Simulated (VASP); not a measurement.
A run of VASP 6.6.1 is set up as follows.

File INCAR:

```
ALGO = Normal
EDIFF = 1E-6
ENCUT = 520
GGA = PE
ISIF = 2
ISMEAR = -1
LASPH = True
LCHARG = True
LELF = True
LREAL = False
LVHAR = True
LWAVE = False
NBANDS = 14
NELM = 60
PREC = Accurate
SIGMA = 0.05
```

KPOINTS

```
k-points
0
Gamma
  14 14 14
```

POSCAR

```
CoSi
1.0
    2.7260211803      0.0000000000      0.0000000000
    0.0000000000      2.7260211803      0.0000000000
    0.0000000000      0.0000000000      2.7260211803
Co Si
1 1
Direct
    0.0000000000      0.0000000000      0.0000000000
    0.5000000000      0.5000000000      0.5000000000
```

Potentials or basis: VASP PAW PBE potentials, release 64 (Co, Si).

Launch:

```sh
$ cat potpaw_PBE.64/Co/POTCAR potpaw_PBE.64/Si/POTCAR > POTCAR
$ mpirun -np 1 vasp_std > vasp.out
```

Task: Estimate the pressure.

Result: 13.9 GPa.

Task: Predict the band gap on the k mesh.

Result: Zero (an odd number of electrons rules out a gap without spin polarisation).

Caveat: the cell stands under pressure; the run has no spin polarisation. Spin polarisation is off, so any magnetic state and its effect on volume and gap are missing.

Timing: the PBE single point behind this (2 atoms in its input) needed 19 s (wall time) on one MPI rank of Intel Xeon 8259CL. The host was shared with other jobs, which can slow a run.
